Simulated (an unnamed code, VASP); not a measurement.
# K: VASP beside the unnamed code

```
K
1.0
     0.00000    4.70787    4.70787
     4.70787    0.00000    4.70787
     4.70787    4.70787    0.00000
K
2
Direct
  0.50000 0.50000 0.50000
  0.75000 0.75000 0.75000
```

Alike in both runs: functional PBEsol; k mesh 12 × 12 × 12; occupations gaussian, width 0.1 eV; no spin polarisation.

The unnamed code relaxed the structure, and its values are those at the end. VASP's run is a single point on that final structure, the one shown.

```csv
,VASP,unnamed code
version,VASP 6.6.1,unnamed code
potentials or method,"VASP PAW PBE potentials, release 64 (K_sv)","scalar-relativistic, plane waves, PAW"
plane-wave cutoff (eV),520,420
valence electrons in the cell,18,18
```

```tsv
	VASP	unnamed code	unnamed code less VASP
gap on the k mesh at the Fermi level (eV)	none	none	-
pressure (GPa)	0.0	0.0	+0.01
```

VASP's potentials were made for PBE, not for PBEsol. A gap of «none» marks a metal or a gap that the smearing closes.
